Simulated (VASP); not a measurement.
**LaC2: single point with PBEsol**

The system is LaC2, a slab with vacuum.

```
CELL_PARAMETERS angstrom
3.89055 0.00000 0.00000
0.00000 3.89055 0.00000
0.00000 0.00000 24.82465
ATOMIC_POSITIONS crystal
C 0.00000 0.00000 0.34240
C 0.00000 0.00000 0.39453
C 0.50000 0.50000 0.47394
C 0.50000 0.50000 0.52635
C 0.00000 0.00000 0.60411
C 0.00000 0.00000 0.65597
La 0.50000 0.50000 0.36847
La 0.00000 0.00000 0.49924
La 0.50000 0.50000 0.62695
```

* Program: VASP 6.6.1
* Task: single point
* Functional: PBEsol
* Potentials or basis: VASP PAW PBE potentials, release 64 (C, La)
* Cutoff: 520 eV
* k mesh: 10 × 10 × 1
* Occupations: gaussian, width 0.1 eV
* Spin: no spin polarisation
* Dipole correction: yes
* Further INCAR settings: ALGO = Normal; EDIFF = 1e-06; NBANDS = 38; NELMDL = -8

```json
{"Largest force": "0.817 eV/Å", "Band gap on the k mesh": "zero (an odd number of electrons rules out a gap without spin polarisation)"}
```

Forces in eV/Å, atoms in the order of the input:
```
C    0.000  0.000 -0.008
C    0.000  0.000 -0.206
C    0.000  0.000 -0.788
C    0.000  0.000  0.204
C    0.000  0.000 -0.188
C    0.000  0.000  0.176
La   0.000  0.000  0.817
La   0.000  0.000  0.000
La   0.000  0.000 -0.007
```

Levels at points of the mesh, in eV from the Fermi level:
```tsv
k point	band 25	band 26	band 27	band 28	band 29	band 30	band 31	band 32	band 33	band 34
(0.00, 0.00, 0.00)	-3.19	-2.46	-2.34	-0.74	-0.42	0.22	0.22	0.23	1.46	1.46
(0.50, 0.00, 0.00)	-3.06	-2.65	-2.05	0.75	0.76	1.02	1.31	1.31	1.49	1.73
(0.50, 0.50, 0.00)	-3.00	-2.51	-1.98	-1.81	-1.81	-0.36	-0.36	1.26	1.26	1.92
```

Run time: 11 min on 1 thread of Intel(R) Xeon(R) Platinum 8488C (Sapphire Rapids) (shared host), peak memory 0.58 GiB.

Caveat: the PAW data sets were made with another functional, which shifts forces and pressure a little; spin-orbit coupling is left out, which moves the levels of the heavy elements; an odd number of electrons without spin polarisation forces a metal; a magnetic or distorted state may lie lower.
